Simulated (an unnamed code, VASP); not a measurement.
## One calculation of Sn3O4, two programs

Contents of INCAR:

```
SYSTEM = Sn3O4
PREC = Accurate
ENCUT = 520
EDIFF = 1E-6
ISMEAR = 0
SIGMA = 0.1
LREAL = .False.
LASPH = .True.
NELM = 60
ALGO = Normal
ISIF = 2
LWAVE = .False.
LCHARG = .False.
GGA = PE
NBANDS = 42
```

KPOINTS

```
regular mesh
0
Gamma
  6 6 4
  0 0 0
```

The input POSCAR:

```
Sn3O4
1.0
    6.0671678175     -1.5804781949      0.0000000000
    6.0671678175      1.5804781949      0.0000000000
   -2.4468903699      0.0000000000      5.0933486172
Sn O
3 4
Direct
    0.7440000000      0.7440000000      0.6970000000
    0.2560000000      0.2560000000      0.3030000000
    0.0000000000      0.0000000000      0.0000000000
    0.1130000000      0.1130000000      0.4530000000
    0.8870000000      0.8870000000      0.5470000000
    0.6400000000      0.6400000000      0.9720000000
    0.3600000000      0.3600000000      0.0280000000
```

Input for the unnamed code:

```yaml
crystal:
  lattice:
    - [6.0671678175, -1.5804781949, 0.0]
    - [6.0671678175, 1.5804781949, 0.0]
    - [-2.4468903699, 0.0, 5.0933486172]
  atoms:
    - { symbol: Sn, position: [0.744, 0.744, 0.697] }
    - { symbol: Sn, position: [0.256, 0.256, 0.303] }
    - { symbol: Sn, position: [0.0, 0.0, 0.0] }
    - { symbol: O, position: [0.113, 0.113, 0.453] }
    - { symbol: O, position: [0.887, 0.887, 0.547] }
    - { symbol: O, position: [0.64, 0.64, 0.972] }
    - { symbol: O, position: [0.36, 0.36, 0.028] }
basis:
  ecutwfc: 420
kpoints:
  mp_grid: { grid: [6, 6, 4] }
hamiltonian:
  xc: pbe
scf:
  occupations: { method: gaussian, width: 0.1 }
  lower_state_search: "off"
output:
  forces: true
  stress: true
  eigenvalues: true
```

Alike in both runs: task single point; functional PBE; k mesh 6 × 6 × 4; occupations gaussian, width 0.1 eV; no spin polarisation.

|  | VASP | unnamed code |
| --- | --- | --- |
| version | VASP 6.6.1 | unnamed code |
| potentials or method | VASP PAW PBE potentials, release 64 (Sn_d, O) | scalar-relativistic, plane waves, PAW |
| plane-wave cutoff (eV) | 520 | 420 |
| valence electrons in the cell | 66 | 66 |

|  | VASP | unnamed code | unnamed code less VASP |
| --- | --- | --- | --- |
| gap on the k mesh at the Fermi level (eV) | none | none | - |
| pressure (GPa) | 19.7 | 19.5 | -0.18 |
| traceless stress, the component that is largest in VASP (GPa) | 4.93 | 4.88 | -0.047 |
| rms of the force components (eV/Å) | 1.560 | 1.556 | -0.0045 |

Atom by atom the forces differ by 0.018 eV/Å (rms over components). A gap of «none» marks a metal or a gap that the smearing closes.

Run times:

|  | unnamed code | VASP |
| --- | --- | --- |
| wall time | 8.3 s | not given |
| run on | 1 thread | 1 core |
| processor | Arm Neoverse V2 | Intel Xeon 6975P-C (Granite Rapids) |
| launch command | `dft run input.yaml --threads 1 --pin off --max-ram 2560MiB --backend cpu --events-out ev --progress --plain --runs-dir out` | `mpirun -np 1 vasp_std > vasp.out` |

Each time is that of a single run on a host shared with other jobs, which can slow it. A time includes anything else that the run computed. The unnamed code was a development build. These times show the scale of the cost.
